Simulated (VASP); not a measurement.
Here is a VASP 6.6.1 calculation.

Contents of INCAR:

```
SYSTEM = Cd
PREC = Accurate ; ENCUT = 500
EDIFF = 1E-7 ; ISMEAR = -1
SIGMA = 0.1 ; LREAL = .FALSE.
LASPH = .TRUE. ; NELM = 120
ALGO = Normal ; ISIF = 3
LWAVE = .FALSE. ; LCHARG = .FALSE.
GGA = PS ; IBRION = 2
NSW = 80 ; EDIFFG = -0.01
GGA_COMPAT = .FALSE. ; NELMIN = 4
```

Contents of KPOINTS:

```
regular mesh
0
G
  13 13 13
  0 0 0
```

Contents of POSCAR:

```
Cd
1.0
   -1.7540139848      1.7540139848      1.7540139848
    1.7540139848     -1.7540139848      1.7540139848
    1.7540139848      1.7540139848     -1.7540139848
Cd
1
Direct
    0.0000000000      0.0000000000      0.0000000000
```

Potentials or basis: VASP PAW PBE potentials, release 64 (Cd).

Launch:

```bash
$ cat potpaw_PBE.64/Cd/POTCAR > POTCAR
$ mpirun -np 1 vasp_std > vasp.out
```

(1) What does it give for the space group after relaxing (to 0.1 Å)?

(2) Estimate the relaxed cell.

(3) Estimate the relaxed volume.

## Answers

(1) Im-3m (No. 229).

(2) a = 3.033 Å, b = 3.033 Å, c = 3.033 Å, α = 109.47°, β = 109.47°, γ = 109.47°.

(3) 21.49 Å³/atom.

Caveat: the PAW data sets were made with another functional, which shifts forces and pressure a little.

The PBEsol cell relaxation behind this needed 15 s (wall time) on one MPI rank of Intel Xeon 8481C. The host was shared with other jobs, which can slow a run.
